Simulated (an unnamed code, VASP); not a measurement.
Na: VASP beside the unnamed code

File POSCAR:

```
Na
1.0
    3.7670009976      0.0000000000      0.0000000000
   -1.8835004988      3.2623185600      0.0000000000
    0.0000000000      0.0000000000      6.1540000000
Na
2
Direct
    0.2445076278      0.6016417372      0.2500000000
    0.6666666667      0.3333333333      0.7500000000
```

Contents of INCAR.step1:

```
SYSTEM = Na
ALGO     = Normal         ! electronic algorithm
EDIFF    = 1E-4           ! SCF threshold, eV
ENCUT    = 520            ! plane-wave cutoff, eV
GGA      = PE             ! functional
ISMEAR   = 0              ! smearing method
LASPH    = .TRUE.         ! aspherical terms in the spheres
LCHARG   = .FALSE.        ! write CHGCAR
LREAL    = .FALSE.        ! projectors in reciprocal space
LWAVE    = .TRUE.         ! write WAVECAR
NBANDS   = 14             ! bands
NELM     = 60             ! most SCF steps
PREC     = Accurate       ! precision mode
SIGMA    = 0.15           ! smearing width, eV
```

The input INCAR.step2:

```
SYSTEM = Na
ALGO     = Normal         ! electronic algorithm
EDIFF    = 1E-7           ! SCF threshold, eV
ENCUT    = 520            ! plane-wave cutoff, eV
ISIF     = 2              ! what is computed and relaxed
ISMEAR   = 0              ! smearing method
ISTART   = 1            
LASPH    = .TRUE.         ! aspherical terms in the spheres
LCHARG   = .TRUE.         ! write CHGCAR
LELF     = .TRUE.         ! ELF
LMIXTAU  = .TRUE.       
LREAL    = .FALSE.        ! projectors in reciprocal space
LVHAR    = .TRUE.       
LWAVE    = .FALSE.        ! write WAVECAR
METAGGA  = R2SCAN         ! meta-GGA
NBANDS   = 14             ! bands
NELM     = 60             ! most SCF steps
PREC     = Accurate       ! precision mode
SIGMA    = 0.15           ! smearing width, eV
```

File KPOINTS:

```
k-points
0
G
  12 12 8
  0 0 0
```

Input for the unnamed code:

```yaml
crystal:
  lattice:
    - [3.7670009976, 0.0, 0.0]
    - [-1.8835004988, 3.26231856, 0.0]
    - [0.0, 0.0, 6.154]
  atoms:
    - { symbol: Na, position: [0.2445076278, 0.6016417372, 0.25] }
    - { symbol: Na, position: [0.6666666667, 0.3333333333, 0.75] }
basis:
  ecutwfc: 500
kpoints:
  mp_grid: { grid: [12, 12, 8] }
hamiltonian:
  xc: r2scan
scf:
  occupations: { method: gaussian, width: 0.15 }
output:
  forces: true
  stress: true
  eigenvalues: true
```

Alike in both runs: task single point; functional r2SCAN; k mesh 12 × 12 × 8; occupations gaussian, width 0.15 eV; no spin polarisation.

|  | VASP | unnamed code |
| --- | --- | --- |
| version | VASP 6.6.1 | unnamed code |
| potentials or method | VASP PAW PBE potentials, release 64 (Na_pv) | scalar-relativistic, plane waves, PAW |
| plane-wave cutoff (eV) | 520 | 500 |
| valence electrons in the cell | 14 | 18 |

|  | VASP | unnamed code | unnamed code less VASP |
| --- | --- | --- | --- |
| gap on the k mesh at the Fermi level (eV) | none | none | - |
| pressure (GPa) | 0.0 | 0.0 | -0.03 |
| traceless stress, the component that is largest in VASP (GPa) | -0.17 | -0.16 | +0.008 |
| rms of the force components (eV/Å) | 0.030 | 0.026 | -0.0038 |

VASP's potentials were made for PBE, not for r2SCAN. Atom by atom the forces differ by 0.004 eV/Å (rms over components). A gap of «none» marks a metal or a gap that the smearing closes. VASP's potentials hold 14 valence electrons a cell and the unnamed code's 18, so a difference there can come from the potentials and not from the codes.

How long it took:

|  | VASP | unnamed code |
| --- | --- | --- |
| wall time | not given | 39 s |
| run on | 1 core | 1 thread |
| processor | Intel Xeon Platinum 8259CL (Skylake/Cascade Lake) | Arm Neoverse V1 |
| launch command | `mpirun -np 1 vasp_std > vasp.out` | `dft run input.yaml --threads 1 --pin off --max-ram 2560MiB --backend cpu --events-out ev --progress --plain --runs-dir out` |

Each time is that of a single run on a host shared with other jobs, which can slow it. A time includes anything else that the run computed. The unnamed code was a development build. These times show the scale of the cost.
